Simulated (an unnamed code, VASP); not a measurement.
## Two plane-wave programs on GaN

Contents of POSCAR:

```
GaN
1.0
    0.1267594092      2.2535006075      2.2535006075
    2.2535006075      0.1267594092      2.2535006075
    2.3802600167      2.3802600167      0.0000000000
Ga N
1 1
Direct
    0.0000000000      0.0000000000      0.0000000000
    0.7500000000      0.7500000000      0.7500000000
```

File INCAR.step1:

```
PREC     = Accurate       # precision mode
ENCUT    = 520            # plane-wave cutoff, eV
ISMEAR   = 0              # smearing method
SIGMA    = 0.05           # smearing width, eV
LREAL    = False          # projectors in reciprocal space
LASPH    = True           # aspherical terms in the spheres
NELM     = 80             # most SCF steps
NBANDS   = 16             # bands
GGA      = PE             # functional
ALGO     = Normal         # electronic algorithm
EDIFF    = 1E-4           # SCF threshold, eV
LWAVE    = True           # write WAVECAR
LCHARG   = False          # write CHGCAR
```

The input INCAR.step2:

```
PREC     = Accurate       # precision mode
ENCUT    = 520            # plane-wave cutoff, eV
EDIFF    = 1E-6           # SCF threshold, eV
ISMEAR   = 0              # smearing method
SIGMA    = 0.05           # smearing width, eV
LREAL    = False          # projectors in reciprocal space
LASPH    = True           # aspherical terms in the spheres
NELM     = 80             # most SCF steps
ALGO     = Normal         # electronic algorithm
ISIF     = 2              # what is computed and relaxed
LWAVE    = False          # write WAVECAR
LCHARG   = True           # write CHGCAR
METAGGA  = R2SCAN         # meta-GGA
LMIXTAU  = True         
LELF     = True           # ELF
LVHAR    = True         
NBANDS   = 16             # bands
ISTART   = 1
```

KPOINTS

```
regular mesh
0
Gamma
  10 10 10
```

Input for the unnamed code:

```yaml
crystal:
  lattice:
    - [0.1267594092, 2.2535006075, 2.2535006075]
    - [2.2535006075, 0.1267594092, 2.2535006075]
    - [2.3802600167, 2.3802600167, 0.0]
  atoms:
    - { symbol: Ga, position: [0.0, 0.0, 0.0] }
    - { symbol: "N", position: [0.75, 0.75, 0.75] }
basis:
  ecutwfc: 500
kpoints:
  mp_grid: { grid: [10, 10, 10] }
hamiltonian:
  xc: r2scan
scf:
  occupations: { method: gaussian, width: 0.05 }
output:
  forces: true
  stress: true
  eigenvalues: true
  write_density: true
  write_potential: true
  elf: true
  volumetric_format: npy
```

Change from the starting cell: strain +0.1125 x Voigt [0, 0, 0, 0, 0, 1], atoms carried along.

Alike in both runs: task single point; functional r2SCAN; k mesh 10 × 10 × 10; occupations gaussian, width 0.05 eV; no spin polarisation.

```csv
,VASP,unnamed code
version,VASP 6.6.1,unnamed code
potentials or method,"VASP PAW PBE potentials, release 64 (Ga_d, N), cutoff 520 eV","scalar-relativistic, plane waves, PAW"
valence electrons in the cell,18,18
```

|  | VASP | unnamed code | unnamed code less VASP |
| --- | --- | --- | --- |
| gap on the k mesh at the Fermi level (eV) | 1.64 | 1.66 | +0.013 |
| least direct gap on the mesh (eV) | 1.64 | 1.66 | +0.013 |
| pressure (GPa) | 3.1 | 2.2 | -0.98 |
| traceless stress, the component that is largest in VASP (GPa) | -22.78 | -22.46 | +0.325 |
| rms of the force components (eV/Å) | 0.579 | 0.552 | -0.0274 |

VASP's potentials were made for PBE, not for r2SCAN. Atom by atom the forces differ by 0.027 eV/Å (rms over components). The functional is the same, so the differences come from potentials, cutoffs and numerics.

How long it took:

- unnamed code: 25 s of wall time on 1 thread of an Intel Xeon at 2.5 GHz (Skylake/Cascade Lake), started by `dft run input.yaml --threads 1 --pin off --max-ram 2560MiB --backend cpu --events-out ev --progress --plain --runs-dir out`.

Each time is that of a single run on a shared host, so it is rough. A time includes anything else that the run computed. The unnamed code was a development build.
